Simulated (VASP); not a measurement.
Crystal: BAs.

```
CELL_PARAMETERS angstrom
3.42412 0.00000 0.00000
0.00000 4.84243 0.00000
0.00000 0.00000 3.38180
ATOMIC_POSITIONS crystal
B 0.00000 0.00000 0.00000
B 0.50000 0.50000 0.49999
As 0.50000 0.25000 0.00000
As 0.00000 0.75000 0.49999
```

Base run:

```yaml
Program: VASP 6.6.1
Functional: PBE
Potentials_or_basis: VASP PAW PBE potentials, release 64 (B, As)
Cutoff: 500 eV
k_mesh: 6 × 4 × 6
Occupations: gaussian, width 0.1 eV
Spin: no spin polarisation
```

Its results: band gap on the k mesh 1.23 eV; pressure -0.4 GPa; largest force 0.080 eV/Å.

Question: The run is repeated on the same cell with these changes: k mesh from 6 × 4 × 6 to 8 × 6 × 8; occupations from gaussian, width 0.1 eV to gaussian, width 0.02 eV. What comes out?

Answer: Band gap on the k mesh 1.16 eV; pressure -0.5 GPa; largest force 0.080 eV/Å.

A k mesh can miss the band edges.

Timing: of two timed runs behind this (PBE single point; inputs of 4 atoms), the shorter needed 46 s of wall time and the longer 99 s, on one MPI rank of Intel Xeon 8481C. Launch command: `mpirun -np 1 vasp_std > vasp.out`. The hosts were shared, so the times are rough.
